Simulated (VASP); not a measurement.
A run of VASP 6.6.1 is set up as follows.

The input INCAR:

```
SYSTEM = AlCo
PREC = Accurate ; ENCUT = 520
EDIFF = 1E-7 ; ISMEAR = 0
SIGMA = 0.15 ; LREAL = .False.
LASPH = .True. ; NELM = 100
ALGO = Fast ; ISIF = 2
LWAVE = .False. ; LCHARG = .False.
GGA = PE ; NBANDS = 13
```

KPOINTS

```
Automatic mesh
0
Gamma
  22 22 22
  0 0 0
```

The input POSCAR:

```
AlCo
1.0
    2.6380097287      0.0000000000      0.0000000000
    0.0000000000      2.8519024094      0.0000000000
    0.0000000000      0.0000000000      2.8519024094
Al Co
1 1
Direct
    0.0000000000      0.0000000000      0.0000000000
    0.5000000000      0.5000000000      0.5000000000
```

Potentials or basis: VASP PAW PBE potentials, release 64 (Al, Co).

Run with:

```console
$ cat potpaw_PBE.64/Al/POTCAR potpaw_PBE.64/Co/POTCAR > POTCAR
$ mpirun -np 1 vasp_std > vasp.out
```

Estimate the pressure.

17.4 GPa.

Predict the band gap on the k mesh.

zero (bands 6 and 7 overlap by 2.74 eV).

Stress tensor (GPa, compression positive):
```
31.08  0.00  0.00
 0.00 10.62  0.00
 0.00  0.00 10.62
```

Caveat: the cell differs from its parent crystal (strain -0.0750 x Voigt [1, 0, 0, 0, 0, 0]); the stress differs along the axes, from 11 to 31 GPa; the run has no spin polarisation. Spin polarisation is off, so any magnetic state and its effect on volume and gap are missing.

Timing: a run of the PBE single point behind this (2 atoms in its input) took 3.1 min on one MPI rank of AMD EPYC 9R45 (Zen 5). The host was shared with other jobs, which can slow a run.
